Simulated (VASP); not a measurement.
Set up this calculation in VASP 6.6.1, as the native input.

| Quantity | Value |
| --- | --- |
| Task | single point |
| Functional | PBE |
| Potentials or basis | VASP PAW PBE potentials, release 64 (B, N) |
| Cutoff | 520 eV |
| k mesh | 1 × 1 × 1 |
| Occupations | fermi-dirac, width 0.01 eV |
| Spin | collinear spin |
| Fixed moment | 1 μB |
| Dipole correction | no |
| Further INCAR settings | LREAL = Auto; ALGO = Normal; EDIFF = 1e-06; NBANDS = 96 |

The structure of B18N17 (a cell with a defect) lies in POSCAR:

```
B18N17
1.0
    7.4650312809      0.0000000000      0.0000000000
   -3.7325156404      6.4649067293      0.0000000000
    0.0000000000      0.0000000000      6.4954828800
B N
18 17
Direct
    0.1071079209      0.2202392797      0.2568949838
    0.2228128526      0.1113869654      0.7477456178
    0.1106890790      0.5553148212      0.2547893700
    0.2228025299      0.4447556606      0.7474618458
    0.1107677354      0.8889817314      0.2558450369
    0.2226692870      0.7780063766      0.7501588147
    0.4481390278      0.2379098515      0.2368873482
    0.5558974835      0.1113940849      0.7492296403
    0.4472987960      0.5436915887      0.2344675653
    0.5559710308      0.4446479994      0.7497129159
    0.4434782823      0.8885894830      0.2377974252
    0.5558993453      0.7778492240      0.7488554212
    0.7758238639      0.2215552628      0.2458923303
    0.8892931837      0.1113139510      0.7501331759
    0.7681064894      0.5503611215      0.2778070386
    0.8892800417      0.4447241238      0.7537219048
    0.7757167545      0.8873887857      0.2465015337
    0.8892824900      0.7778919440      0.7536019855
    0.1114943480      0.2224170424      0.7478915230
    0.2235007844      0.1156002204      0.2581230910
    0.1115865633      0.5558607029      0.7512438514
    0.2231255710      0.4412674713      0.2565936901
    0.1115907076      0.8890627547      0.7514635164
    0.2216541852      0.7776495221      0.2493682930
    0.4446604462      0.2220329008      0.7470309380
    0.5552346931      0.1173915834      0.2328522247
    0.4446590744      0.5559621093      0.7464410169
    0.4447818728      0.8890618702      0.7478274778
    0.5551159054      0.7712971450      0.2325641571
    0.7782474423      0.2224171619      0.7513661448
    0.8855657844      0.1093447441      0.2498793467
    0.7786224669      0.5559768840      0.7564331594
    0.8837400487      0.4424488577      0.2581232789
    0.7782446170      0.8891619769      0.7511129651
    0.8835583540      0.7743661772      0.2596282200
```

These files were run (other wordings do the same):

INCAR

```
  PREC = Accurate
  ENCUT = 520
  EDIFF = 1E-6
  ISMEAR = -1
  SIGMA = 0.01
  LREAL = Auto
  LASPH = T
  NELM = 200
  ALGO = Normal
  ISIF = 2
  LWAVE = F
  LCHARG = F
  ISPIN = 2
  MAGMOM = 0 0 0 0 0 0.01 0.05 0 0.05 0 0 0 0 0.01 0.07 0 0 0 0 0 0 0 0 0.02 0.01 0 0.01 0 0 0 0.02 0.01 0 0 0
  LORBIT = 11
  NUPDOWN = 1.0
  GGA = PE
  NBANDS = 96
  GGA_COMPAT = F
```

KPOINTS

```
regular mesh
0
Gamma
  1 1 1
```

Potentials or basis: VASP PAW PBE potentials, release 64 (B, N).

Launch:

```bash
$ cat potpaw_PBE.64/B/POTCAR potpaw_PBE.64/N/POTCAR > POTCAR
$ mpirun -np 1 vasp_gam > vasp.out
```

Results of the run:

```
Pressure                                              : 4.0 GPa
Largest force                                         : 0.045 eV/Å
Net moment                                            : 1.00 μB per cell
Site moments                                          : B -0.00, +0.00, +0.01, +0.02, +0.09, +0.14 (each value once); N -0.00, +0.00, +0.02, +0.01 (each value once) μB
Valence electrons inside the program's atomic spheres : B 2.23, 2.21, 2.13, 2.12, 1.86, 2.19, 2.10, 2.22, 1.89 (each value once); N 4.05, 4.01, 3.99 (each value once)
```

Caveat: the k points lie up to 0.97 Å⁻¹ apart, too coarse for converged energies, forces and pressures; the total moment is fixed, so each spin has its own Fermi level and the state may be an excited one.

Run time: 2.8 min on 1 thread of Intel Xeon 8481C, with other jobs on the host, peak memory 0.47 GiB.
